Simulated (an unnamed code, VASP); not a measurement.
**Au in VASP and in the unnamed code**

INCAR

```
SYSTEM = Au
PREC = Accurate
ENCUT = 520
EDIFF = 1E-7
ISMEAR = 0
SIGMA = 0.15
LREAL = .False.
LASPH = .True.
NELM = 80
ALGO = Fast
ISIF = 2
LWAVE = .False.
LCHARG = .True.
GGA = PE
LELF = .True.
LVHAR = .True.
NBANDS = 12
```

File KPOINTS:

```
regular mesh
0
Gamma
  22 22 22
  0 0 0
```

The input POSCAR:

```
Au
1.0
    0.0000000000      2.1593672412      1.8354621550
    2.1593672412      0.0000000000      1.8354621550
    2.1593672412      2.1593672412      0.0000000000
Au
1
Direct
    0.0000000000      0.0000000000      0.0000000000
```

Input for the unnamed code:

```yaml
crystal:
  lattice:
    - [0.0, 2.1593672412, 1.835462155]
    - [2.1593672412, 0.0, 1.835462155]
    - [2.1593672412, 2.1593672412, 0.0]
  atoms:
    - { symbol: Au, position: [0.0, 0.0, 0.0] }
basis:
  ecutwfc: 420
kpoints:
  mp_grid: { grid: [22, 22, 22] }
hamiltonian:
  xc: pbe
scf:
  occupations: { method: gaussian, width: 0.15 }
output:
  forces: true
  stress: true
  eigenvalues: true
```

Alike in both runs: task single point; functional PBE; k mesh 22 × 22 × 22; occupations gaussian, width 0.15 eV; no spin polarisation.

```csv
,VASP,unnamed code
version,VASP 6.6.1,unnamed code
potentials or method,"VASP PAW PBE potentials, release 64 (Au)","scalar-relativistic, plane waves, PAW"
plane-wave cutoff (eV),520,420
valence electrons in the cell,11,19
```

```tsv
	VASP	unnamed code	unnamed code less VASP
gap on the k mesh at the Fermi level (eV)	none	none	-
pressure (GPa)	7.9	8.2	+0.21
traceless stress, the component that is largest in VASP (GPa)	0.76	0.75	-0.013
```

A gap of «none» marks a metal or a gap that the smearing closes. VASP's potentials hold 11 valence electrons a cell and the unnamed code's 19, so a difference there can come from the potentials and not from the codes.

Neither program's run includes spin-orbit coupling.

Time and hardware:

|  | VASP | unnamed code |
| --- | --- | --- |
| wall time | not given | 10 s |
| run on | 1 core | 1 thread |
| processor | Intel Xeon 6975P-C (Granite Rapids) | Arm Neoverse V1 |
| launch command | `mpirun -np 1 vasp_std > vasp.out` | `dft run input.yaml --threads 1 --pin off --max-ram 2560MiB --backend cpu --events-out ev --progress --plain --runs-dir out` |

Each run was timed once on a host shared with other jobs, which can slow it. A time includes anything else that the run computed. The unnamed code was a development build. These times show the scale of the cost.
